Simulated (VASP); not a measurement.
Set up this calculation in VASP 6.6.1, as the native input.

* Task: single point
* Functional: PBE
* Potentials or basis: VASP PAW PBE potentials, release 64 (Zr_sv, B)
* Cutoff: 500 eV
* k mesh: 12 × 12 × 10
* Occupations: fermi-dirac, width 0.1 eV
* Spin: no spin polarisation
* Dipole correction: no
* Further INCAR settings: ALGO = Normal; EDIFF = 1e-06; NBANDS = 16

The structure of ZrB2 lies in POSCAR:

```
ZrB2
1.0
    3.2920412606      0.0000000000      0.0000000000
   -1.6460206303      2.8509918501      0.0000000000
    0.0000000000      0.0000000000      3.6690163324
Zr B
1 2
Direct
    0.0000000000      0.0000000000      0.0000000000
    0.3333333333      0.6666666667      0.5000000000
    0.6666666667      0.3333333333      0.5000000000
```

These files were run (other wordings do the same):

INCAR

```
SYSTEM = ZrB2
PREC = Accurate
ENCUT = 500
EDIFF = 1E-6
ISMEAR = -1
SIGMA = 0.1
LREAL = .FALSE.
LASPH = .TRUE.
NELM = 120
ALGO = Normal
ISIF = 2
LWAVE = .FALSE.
LCHARG = .TRUE.
GGA = PE
LELF = .TRUE.
LVHAR = .TRUE.
NBANDS = 16
GGA_COMPAT = .FALSE.
```

KPOINTS

```
regular mesh
0
G
  12 12 10
  0 0 0
```

Potentials or basis: VASP PAW PBE potentials, release 64 (Zr_sv, B).

The run is started by

```bash
$ cat potpaw_PBE.64/Zr_sv/POTCAR potpaw_PBE.64/B/POTCAR > POTCAR
$ mpirun -np 1 vasp_std > vasp.out
```

It gave:

- Pressure: -21.1 GPa
- Band gap on the k mesh: zero (bands 9 and 10 overlap by 0.99 eV)

Caveat: the cell stands under tension.

It took 44 s on 1 thread of Intel Xeon 8481C, on a shared host, peak memory 0.19 GiB.
